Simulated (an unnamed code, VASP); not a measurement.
**Ta16Si in VASP and in the unnamed code**

```
Ta Si
1.0
     6.64148    0.00000    0.00000
     0.00000    6.64148    0.00000
     0.00000    0.00000    6.64148
Ta Si
16 1
Direct
  0.01338 0.97916 0.00263
  0.25340 0.24597 0.24674
  0.99903 0.00843 0.50262
  0.25338 0.24610 0.75844
  0.00980 0.49718 0.00281
  0.25256 0.76397 0.24306
  0.05443 0.52458 0.50280
  0.25268 0.76377 0.76227
  0.49355 0.97969 0.00251
  0.75438 0.21719 0.19910
  0.50640 0.00785 0.50258
  0.75466 0.21731 0.80582
  0.49703 0.49735 0.00279
  0.75290 0.73528 0.25589
  0.44885 0.52779 0.50249
  0.75294 0.73505 0.74921
  0.75029 0.37073 0.50242
```

Alike in both runs: task single point; functional PBEsol; k mesh 3 × 3 × 3; occupations methfessel-paxton of order 1, width 0.1 eV; no spin polarisation.

|  | VASP | unnamed code |
| --- | --- | --- |
| version | VASP 6.6.1 | unnamed code |
| potentials or method | VASP PAW PBE potentials, release 64 (Ta_pv, Si) | plane-wave PAW DFT |
| plane-wave cutoff (eV) | 400 | 420 |
| valence electrons in the cell | 180 | 212 |

|  | VASP | unnamed code | unnamed code less VASP |
| --- | --- | --- | --- |
| rms of the force components (eV/Å) | 0.044 | 0.046 | +0.0018 |

VASP's potentials were made for PBE, not for PBEsol, and the unnamed code warns of the same on its side. Atom by atom the forces differ by 0.003 eV/Å (rms over components). The functional is the same, so the differences come from potentials, cutoffs and numerics. VASP's potentials hold 180 valence electrons a cell and the unnamed code's 212, so a difference there can come from the potentials and not from the codes.

Spin-orbit coupling is off throughout.

Run times:

|  | VASP | unnamed code |
| --- | --- | --- |
| wall time | not given | 15 s |
| run on | 1 core | 2 threads |
| processor | virtual AMD Turin | AMD EPYC 7R13 (Zen 3) |
| GPUs | none | 1 NVIDIA H100 GPU |
| launch command | `mpirun -np 1 vasp_std > vasp.out` | not recorded |

Each time is that of a single run on a shared host, so it is rough. A time includes anything else that the run computed. The unnamed code was a development build.
